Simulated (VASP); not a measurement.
# GeSe2 in VASP: a series of runs

Runs on GeSe2. Level: PBE+D3(BJ). Tasks: single point.

All numbers are computed with VASP 6.6.1; they aren't measurements. Logs are shortened: lines on timing, memory, paths and dates and some standing lists are left out, and cuts for length are marked.

## Step 1: The cell of the first run

The cell holds a slab with vacuum, 3 atoms: a = 3.585 Å, b = 3.585 Å, c = 32.000 Å, α = 90.00°, β = 90.00°, γ = 120.00°.

## Step 2: Single point, PBE+D3(BJ)

Input file INCAR:

```
PREC     = Accurate       # precision mode
ENCUT    = 410            # plane-wave cutoff, eV
EDIFF    = 1E-6           # SCF threshold, eV
ISMEAR   = 0              # smearing method
SIGMA    = 0.1            # smearing width, eV
LREAL    = F              # projectors in reciprocal space
LASPH    = T              # aspherical terms in the spheres
NELM     = 120            # most SCF steps
ALGO     = Normal         # electronic algorithm
ISIF     = 2              # what is computed and relaxed
LWAVE    = F              # write WAVECAR
LCHARG   = T              # write CHGCAR
LDIPOL   = T            
IDIPOL   = 3            
DIPOL    = 0.5 0.5 0.500
GGA      = PE             # functional
IVDW     = 12             # dispersion correction
LELF     = T              # ELF
LVHAR    = T            
LVACPOTAV= T            
NBANDS   = 20             # bands
GGA_COMPAT= F            
NELMDL   = -8
```

Input file KPOINTS:

```
regular mesh
0
Gamma
  6 6 1
```

Input file POSCAR:

```
GeSe2
1.0
    3.5852105125      0.0000000000      0.0000000000
   -1.7926052563      3.1048833818      0.0000000000
    0.0000000000      0.0000000000     32.0000000000
Ge Se
1 2
Direct
    0.0000000000      0.0000000000      0.5000000000
    0.3333333333      0.6666666667      0.5476534164
    0.6666666667      0.3333333333      0.4523465836
```

Potentials or basis: VASP PAW PBE potentials, release 64 (Ge_d, Se).

Command:

```
$ cat potpaw_PBE.64/Ge_d/POTCAR potpaw_PBE.64/Se/POTCAR > POTCAR
$ mpirun -np 1 vasp_std > vasp.out
```

OUTCAR:

```text
PREC = Accurate
   ENCUT = 410
   EDIFF = 1E-6
   ISMEAR = 0
   LREAL = F
   LASPH = T
   NELM = 120
   ISIF = 2
   GGA = PE
   IVDW = 12
   NELMDL = -8
 IVDW          = 12

 ion  position               nearest neighbor table
   1  0.000  0.000  0.500-   2 2.57   3 2.57   3 2.57   2 2.57   3 2.57   2 2.57
   2  0.333  0.667  0.548-   1 2.57   1 2.57   1 2.57
   3  0.667  0.333  0.452-   1 2.57   1 2.57   1 2.57

  LATTYP: Found a hexagonal cell.
 ALAT       =     3.5852105125
 C/A-ratio  =     8.9255567807

  Lattice vectors:

 A1 = (   3.5852105125,   0.0000000000,   0.0000000000)
 A2 = (  -1.7926052563,   3.1048833818,   0.0000000000)
 A3 = (   0.0000000000,   0.0000000000,  32.0000000000)

Analysis of symmetry for initial positions (statically):
=====================================================================
 Subroutine PRICEL returns:
 Original cell was already a primitive cell.

 Routine SETGRP: Setting up the symmetry group for a
 hexagonal supercell.

 Subroutine GETGRP returns: Found 12 space group operations
 (whereof 12 operations were pure point group operations)
 out of a pool of 24 trial point group operations.

The static configuration has the point symmetry D_3d.

Analysis of symmetry for dynamics (positions and initial velocities):
=====================================================================
 Subroutine PRICEL returns:
 Original cell was already a primitive cell.

 Routine SETGRP: Setting up the symmetry group for a
 hexagonal supercell.

 Subroutine GETGRP returns: Found 12 space group operations
 (whereof 12 operations were pure point group operations)
 out of a pool of 24 trial point group operations.

The dynamic configuration has the point symmetry D_3d.

 Subroutine INISYM returns: Found 12 space group operations
 (whereof 12 operations are pure point group operations),
 and found     1 'primitive' translations

----------------------------------------------------------------------------------------

                                     Primitive cell

  volume of cell :     356.2131

  direct lattice vectors                    reciprocal lattice vectors
     3.585210512  0.000000000  0.000000000     0.278923649  0.161036644  0.000000000
    -1.792605256  3.104883382  0.000000000     0.000000000  0.322073288  0.000000000
     0.000000000  0.000000000 32.000000000     0.000000000  0.000000000  0.031250000

  length of vectors
     3.585210512  3.585210513 32.000000000     0.322073288  0.322073288  0.031250000
[... 71 lines left out ...]
   ISIF   =      2    stress and relaxation
   ISYM   =      2    0-nonsym 1-usesym 2-fastsym
   POTIM  = 0.5000    time-step for ionic-motion
   TEBEG  =    0.0;   TEEND  =   0.0 temperature during run
   PSTRESS=    0.0 pullay stress
   NELECT =      26.0000    total number of electrons
   NUPDOWN=      -1.0000    fix difference up-down
   EMIN   =  10.00;   EMAX   =-10.00  energy-range for DOS
   EFERMI =   0.00;   METHOD = LEGACY
   ISMEAR =     0;   SIGMA  =   0.10  broadening in eV -4-tet -1-fermi 0-gaus
   EFERMI_NEDOS =   21; number of points for ismear=-14 and -15
   IALGO  =     38    algorithm
   IMIX   =      4    mixing-type and parameters
     AMIX     =   0.40;   BMIX     =  1.00
     AMIX_MAG =   1.60;   BMIX_MAG =  1.00
  volume/ion in A,a.u.               =     118.74       801.28
  Fermi-wavevector in a.u.,A,eV,Ry     =   0.684168  1.292890  6.368691  0.468086
  Thomas-Fermi vector in A             =   1.763743
   LORBIT       =      0    0 simple, 1 ext, 2 COOP (PROOUT), +10 PAW based schemes
   GGA     = PE    functional components
   LHFCALC =     F    Hartree Fock is set to
   AEXX    =    0.0000 exact exchange contribution
   IVDW    =    12    specifies the selected vdW correction
   LEPSILON=     F    determine dielectric tensor
   LRPA    =     F    only Hartree local field effects (RPA)
 non-spin polarized calculation
 Gauss-broadening in eV      SIGMA  =   0.10
  energy-cutoff  :      410.00
  volume of cell :      356.21
 maximum number of plane-waves:      6750
 NGX is ok and might be reduce to    24
   NGX = 11   NGY = 11   NGZ =105

 dipolmoment           0.000000      0.000000      0.000000 electrons x Angstroem

 number of electron      26.0000041 magnetization

 dipolmoment           0.000000      0.000000     -0.000000 electrons x Angstroem

 Free energy of the ion-electron system (eV)
  ---------------------------------------------------
  ext. energy  EPLUGINS =         0.00000000
  ---------------------------------------------------
  free energy    TOTEN  =       -11.87093734 eV

  energy without entropy =      -11.85828885  energy(sigma->0) =      -11.86461309

 E-fermi :  -3.7366     XC(G=0):  -2.2212

 val. band max:       -3.7525783412   @ k =   0.1667   0.0000   0.0000
 cond. band min:      -3.1965880854   @ k =   0.3333   0.0000   0.0000
 fundamental gap:      0.5559902558
 Fermi energy:        -3.7366308506

 k-point     1 :       0.0000    0.0000    0.0000
  band No.  band energies     occupation
      1     -28.4813      2.00000
      2     -28.4813      2.00000
      3     -28.4572      2.00000
      4     -28.4572      2.00000
      5     -28.4572      2.00000
      6     -18.4518      2.00000
[... 150 lines left out ...]
     19       5.3875      0.00000
     20       5.3876      0.00000

------------------------ aborting loop because EDIFF is reached ----------------------------------------

 vacuum level on the upper side and lower side of the slab       (xc-potential included)        -0.125        -0.125

 Edisp (eV)   -0.76340

 E8    (eV) :    -0.3440

  FORCE on cell =-STRESS in cart. coord.  units (eV):
  Direction    XX          YY          ZZ          XY          YZ          ZX
  --------------------------------------------------------------------------------------
  -------------------------------------------------------------------------------------
  Total      -0.01131    -0.01131    -0.00723     0.00000     0.00000    -0.00000
  in kB      -0.05088    -0.05088    -0.03253     0.00000     0.00000    -0.00000
  external pressure =       -0.04 kB  Pullay stress =        0.00 kB

 VOLUME and BASIS-vectors are now :
 -----------------------------------------------------------------------------
  energy-cutoff  :      410.00
  volume of cell :      356.21
      direct lattice vectors                 reciprocal lattice vectors
     3.585210512  0.000000000  0.000000000     0.278923649  0.161036644  0.000000000
    -1.792605256  3.104883382  0.000000000     0.000000000  0.322073288  0.000000000
     0.000000000  0.000000000 32.000000000     0.000000000  0.000000000  0.031250000

 POSITION                                       TOTAL-FORCE (eV/Angst)
 -----------------------------------------------------------------------------------
      0.00000      0.00000     16.00000        -0.000000      0.000000      0.000000
     -0.00000      2.06992     17.52491         0.000000      0.000000      0.019664
      1.79261      1.03496     14.47509        -0.000000     -0.000000     -0.019664
 -----------------------------------------------------------------------------------
    total drift:                               -0.000000     -0.000000      0.000000

  FREE ENERGIE OF THE ION-ELECTRON SYSTEM (eV)
  ---------------------------------------------------
  free  energy   TOTEN  =       -12.6343371415 eV

  energy  without entropy=      -12.6216886507  energy(sigma->0) =      -12.62801290

 vacuum level on the upper side and lower side of the slab         1.808         1.808
```

Wall time 93 s (1 thread of Intel Xeon 8259CL, shared host); peak memory 0.35 GiB.

Results:

* Free energy: -12.6343 eV
* Largest force: 0.020 eV/Å
* Band gap on the k mesh: zero (band 13 reaches -3.75 eV, above the bottom of band 14 at -3.81 eV)
* Dispersion energy per atom: -0.254 eV
* Work function of the upper face: 5.54 eV
* Work function of the lower face: 5.54 eV

Forces in eV/Å, atoms in the order of the input:
```
Ge   0.000  0.000  0.000
Se   0.000  0.000  0.020
Se   0.000  0.000 -0.020
```

(Part 1 of 2 ends here.)
